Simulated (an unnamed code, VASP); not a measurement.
Two plane-wave programs on Cs2HgPdCl6

```xyz
10
Lattice="-3.6704 3.6704 5.2682 3.6704 -3.6704 5.2682 3.6704 3.6704 -5.2682" Properties=species:S:1:pos:R:3 pbc="T T T"
Cs    0.0000    3.6704    2.6341
Cs    3.6704    0.0000    2.6341
Hg    0.0000    0.0000    5.2682
Pd    0.0000    0.0000    0.0000
Cl    0.0000    0.0000    2.9089
Cl    0.0000    0.0000    7.6274
Cl    1.6419    1.6419    0.0000
Cl    2.0285   -2.0285    5.2682
Cl    2.0285    2.0285    5.2682
Cl   -2.0285    2.0285    5.2682
```

Alike in both runs: functional r2SCAN; k mesh 6 × 6 × 6; occupations fermi-dirac, width 0.02 eV; no spin polarisation.

The unnamed code relaxed the structure, and its values are those at the end. VASP's run is a single point on that final structure, the one shown.

|  | VASP | unnamed code |
| --- | --- | --- |
| version | VASP 6.6.1 | unnamed code |
| potentials or method | VASP PAW PBE potentials, release 64 (Cs_sv, Hg, Pd, Cl) | PAW plane waves |
| plane-wave cutoff (eV) | 520 | 500 |
| valence electrons in the cell | 82 | 98 |

|  | VASP | unnamed code | unnamed code less VASP |
| --- | --- | --- | --- |
| gap on the k mesh at the Fermi level (eV) | 1.05 | 1.07 | +0.016 |
| pressure (GPa) | 1.4 | 1.4 | -0.02 |
| rms of the force components (eV/Å) | 0.031 | 0.002 | -0.0291 |

VASP's potentials were made for PBE, not for r2SCAN. The functional is the same, so the differences come from potentials, cutoffs and numerics. VASP's potentials hold 82 valence electrons a cell and the unnamed code's 98, so a difference there can come from the potentials and not from the codes. The unnamed code's warnings: stress scf threshold loose.

Neither program's run includes spin-orbit coupling.

Time and hardware:

- unnamed code: 91 s of wall time on 4 threads of an Intel Xeon Platinum 8375C (Ice Lake), started by `dft run input.yaml --threads 4 --pin off --max-ram 10240MiB --backend cpu --events-out ev --progress --plain --runs-dir out`.

Each run was timed once on a host shared with other jobs, which can slow it. The unnamed code's time covers its whole relaxation, of 4 steps. The unnamed code was a development build. These times show the scale of the cost.
